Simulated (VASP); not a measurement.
**AlNi: relaxation of shape and atoms at fixed volume with r2SCAN**

Crystal: AlNi.

```
Al Ni
1.0
     2.06205   -2.06183    0.00000
     2.06205    2.06183    0.00000
     0.00000    0.00000    2.92631
Al Ni
1 1
Direct
  0.00000 0.00000 0.00000
  0.50000 0.50000 0.50000
```

| Quantity | Value |
| --- | --- |
| Program | VASP 6.6.1 |
| Task | relaxation of shape and atoms at fixed volume |
| Functional | r2SCAN |
| Potentials or basis | VASP PAW PBE potentials, release 64 (Al, Ni) |
| Cutoff | 600 eV |
| k mesh | 16 × 16 × 14 |
| Occupations | gaussian, width 0.1 eV |
| Spin | no spin polarisation |
| Dipole correction | no |
| Further INCAR settings | ALGO = Normal; EDIFF = 1e-06; IBRION = 2; EDIFFG = -0.01; NSW = 50; ISIF = 4 |

* Pressure after relaxing: -9.3 GPa
* Band gap on the k mesh: zero (an odd number of electrons rules out a gap without spin polarisation)

Final structure:
```xyz
2
Lattice="2.0621 -2.0618 0.0000 2.0621 2.0618 0.0000 0.0000 0.0000 2.9263" Properties=species:S:1:pos:R:3 pbc="T T T"
Al    0.0000    0.0000    0.0000
Ni    2.0621    0.0000    1.4632
```

Levels at points of the mesh, in eV from the Fermi level:
| k point | band 4 | band 5 | band 6 | band 7 | band 8 | band 9 | band 10 |
| --- | --- | --- | --- | --- | --- | --- | --- |
| (0.00, 0.00, 0.00) | -1.50 | -1.50 | -1.50 | 5.64 | 5.77 | 5.77 | 8.26 |
| (0.50, 0.00, 0.00) | -2.20 | -2.19 | -1.42 | -0.60 | 8.60 | 10.29 | 10.41 |
| (0.50, 0.50, 0.00) | -2.96 | -2.03 | -2.03 | -0.96 | 1.55 | 2.54 | 12.77 |
| (0.00, 0.00, 0.50) | -2.19 | -2.19 | -1.42 | -0.63 | 8.60 | 10.39 | 10.40 |
| (0.50, 0.00, 0.50) | -2.98 | -2.02 | -2.02 | -0.97 | 1.52 | 2.52 | 12.86 |
| (0.50, 0.50, 0.50) | -0.94 | -0.93 | 2.08 | 2.09 | 2.09 | 4.10 | 4.46 |

It took 12 min on 1 thread of Oxide Virtual Turin-like Processor, with other jobs on the host, peak memory 0.3 GiB.

Caveat: the PAW data sets were made with another functional, which shifts forces and pressure a little. Spin polarisation is off, so any magnetic state and its effect on volume and gap are missing.
